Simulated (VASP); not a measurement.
Here is a VASP 6.6.1 calculation.

The input INCAR:

```
SYSTEM = MoSeS
PREC = Accurate ; ENCUT = 400
EDIFF = 1E-6 ; ISMEAR = 0
SIGMA = 0.05 ; LREAL = .FALSE.
LASPH = .TRUE. ; NELM = 120
ALGO = Normal ; ISIF = 2
LWAVE = .FALSE. ; LCHARG = .FALSE.
LDIPOL = .TRUE. ; IDIPOL = 3
DIPOL = 0.5 0.5 0.501 ; GGA = PE
NBANDS = 20 ; GGA_COMPAT = .FALSE.
NELMDL = -8
```

The input KPOINTS:

```
Automatic mesh
0
G
  12 12 1
  0 0 0
```

File POSCAR:

```
MoSeS
1.0
    3.2525112000      0.0000000000      0.0000000000
   -1.6262556000      2.8167573300      0.0000000000
    0.0000000000      0.0000000000     26.4130629910
Mo Se S
1 1 1
Direct
    0.0000000000      0.0000000000      0.5032467441
    0.3333333300      0.6666666700      0.4393002717
    0.3333333300      0.6666666700      0.5606997283
```

Potentials or basis: VASP PAW PBE potentials, release 64 (Mo_sv, Se, S).

Command:

```sh
$ cat potpaw_PBE.64/Mo_sv/POTCAR potpaw_PBE.64/Se/POTCAR potpaw_PBE.64/S/POTCAR > POTCAR
$ mpirun -np 1 vasp_std > vasp.out
```

Question: Predict the largest force.

Answer: 0.274 eV/Å.

Question: What does it give for the band gap on the k mesh?

Answer: 1.49 eV (least direct gap 1.55 eV).

Forces in eV/Å, atoms in the order of the input:
```
Mo   0.000  0.000  0.091
Se   0.000  0.000 -0.274
S    0.000  0.000  0.183
```

Cost: the PBE single point behind this (3 atoms in its input) took 84 s of wall time on one MPI rank of Intel Xeon Platinum 8488C (Sapphire Rapids). The host was shared with other jobs.
